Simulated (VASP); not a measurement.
## Si16Ge (a cell with a defect): single point with PBEsol

Si16Ge (a cell with a defect):

```xyz
17
Lattice="0.0000 5.4300 5.4300 5.4300 0.0000 5.4300 5.4300 5.4300 0.0000" Properties=species:S:1:pos:R:3 pbc="T T T"
Si   -0.2097    0.2107    0.2136
Si    1.3904    1.4294    1.4306
Si    2.7851    2.6458    0.0148
Si    4.0006    4.0414    1.4306
Si    2.7850    0.0140    2.6485
Si    4.0010    1.4290    4.0451
Si    5.4157    2.6460    2.6485
Si    6.9625    3.8979    3.8998
Si    0.1052    2.8428    2.8408
Si    1.1346    4.2966    4.2995
Si    2.5863    5.3268    2.8393
Si    4.1667    6.6928    4.1760
Si    2.5885    2.8395    5.3302
Si    4.1659    4.1747    6.6942
Si    5.6077    5.2530    5.2546
Si    6.6855    6.6943    6.6949
Ge    9.1819    7.1108    7.1153
```

* Program: VASP 6.6.1
* Task: single point
* Functional: PBEsol
* Potentials or basis: VASP PAW PBE potentials, release 64 (Si, Ge_d)
* Cutoff: 410 eV
* k mesh: 2 × 2 × 2
* Occupations: fermi-dirac, width 0.02 eV
* Spin: no spin polarisation

| Item | Value |
| --- | --- |
| Pressure | 3.9 GPa |
| Largest force | 0.468 eV/Å |
| Band gap on the k mesh | zero (bands 39 and 40 overlap by 0.17 eV) |

Forces on the atoms (eV/Å):
```
Si   0.080 -0.080 -0.079
Si  -0.036 -0.002 -0.003
Si  -0.029  0.029  0.029
Si   0.003  0.035 -0.004
Si  -0.029  0.028  0.028
Si   0.004 -0.004  0.033
Si  -0.028  0.028  0.027
Si  -0.068  0.067  0.067
Si  -0.080  0.000  0.005
Si   0.042 -0.043 -0.046
Si   0.002  0.080  0.006
Si  -0.028  0.029  0.013
Si   0.000  0.002  0.083
Si  -0.026  0.019  0.029
Si  -0.054  0.054  0.057
Si  -0.022  0.028  0.027
Ge   0.269 -0.271 -0.272
```

Stress tensor (GPa, compression positive):
```
 3.84  0.77  0.78
 0.77  3.85 -0.77
 0.78 -0.77  3.88
```

Levels at points of the mesh, in eV from the Fermi level:
```csv
k point,band 35,band 36,band 37,band 38,band 39,band 40,band 41,band 42,band 43,band 44
"(0.00, 0.00, 0.00)",-1.48,-0.91,-0.61,-0.61,-0.51,-0.15,-0.15,0.09,0.10,0.61
"(0.50, 0.00, 0.00)",-1.33,-1.33,-1.31,-1.30,-0.35,0.36,0.37,1.11,1.12,1.13
"(0.00, 0.50, 0.00)",-1.43,-1.42,-1.39,-1.10,-0.11,0.12,0.74,0.78,0.88,1.24
"(0.00, 0.00, 0.50)",-1.43,-1.42,-1.39,-1.10,-0.11,0.12,0.74,0.78,0.88,1.24
"(0.50, 0.50, 0.50)",-1.43,-1.42,-1.39,-1.10,-0.11,0.12,0.74,0.78,0.88,1.24
"(0.50, 0.50, 0.00)",-2.03,-1.87,-1.74,-1.05,0.02,0.47,1.16,1.26,1.43,1.85
"(0.00, 0.50, 0.50)",-2.03,-1.87,-1.74,-1.05,0.01,0.47,1.16,1.26,1.43,1.85
"(0.50, 0.00, 0.50)",-2.03,-1.87,-1.74,-1.05,0.01,0.47,1.16,1.26,1.43,1.85
```

It took 3.2 min on 1 thread of Intel Xeon 8481C, with other jobs on the host, peak memory 0.4 GiB.

Caveat: the k points lie up to 0.50 Å⁻¹ apart; the PAW data sets were made with another functional, which shifts forces and pressure a little.
